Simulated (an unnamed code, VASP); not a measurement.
# Te2Os in VASP and in the unnamed code

```xyz
3
Lattice="0.0000 3.3555 3.3555 3.3555 0.0000 3.3555 3.3555 3.3555 0.0000" Properties=species:S:1:pos:R:3 pbc="T T T"
Os    0.0000    0.0000    0.0000
Te    1.6777    1.6777    1.6777
Te    5.0332    5.0332    5.0332
```

Alike in both runs: task single point; functional LDA; k mesh 5 × 5 × 5; occupations gaussian, width 0.05 eV; collinear spin; Hubbard terms Os d U = 3.0 eV.

|  | VASP | unnamed code |
| --- | --- | --- |
| version | VASP 6.6.1 | unnamed code |
| potentials or method | VASP PAW LDA potentials, release 64 (Os, Te) | scalar-relativistic, plane waves, PAW |
| plane-wave cutoff (eV) | 600 | 420 |
| valence electrons in the cell | 20 | 48 |

The unnamed code gave:

| Property | Result |
| --- | --- |
| gap on the k mesh at the Fermi level (eV) | none |
| pressure (GPa) | -13.5 |
| net moment per atom (μB) | 0.04 |
| size of the moment on the site where the two differ most (μB) | 0.18 |

Problem. What did VASP give for the same quantities?

Solution. gap on the k mesh at the Fermi level (eV): none; pressure (GPa): -13.0; net moment per atom (μB): 0.04; size of the moment on the site where the two differ most (μB): 0.23.

LDA's correlation is that of Perdew and Zunger in VASP and of Perdew and Wang (1992) in the unnamed code. Site moments also hang on the region over which each program counts them. The programs project onto different local orbitals, so the same U acts differently, and such runs can settle in different states. A gap of «none» marks a metal or a gap that the smearing closes. VASP's potentials hold 20 valence electrons a cell and the unnamed code's 48, so a difference there can come from the potentials and not from the codes. The unnamed code's warnings: filled band counts differ across k points, seeded moment not kept.

Neither program's run includes spin-orbit coupling.

Cost of the runs:

|  | VASP | unnamed code |
| --- | --- | --- |
| wall time | not given | 5.8 s |
| run on | 1 core | 2 threads |
| processor | Intel Xeon 8481C | Arm Neoverse N1 |
| launch command | `mpirun -np 1 vasp_std > vasp.out` | `dft run input.yaml --threads 2 --pin off --max-ram 3072MiB --backend cpu --events-out ev --progress --plain --runs-dir out` |

Each time is that of a single run on a shared host, so it is rough. A run may also have computed things that aren't shown. The unnamed code was a development build. These times show the scale of the cost.
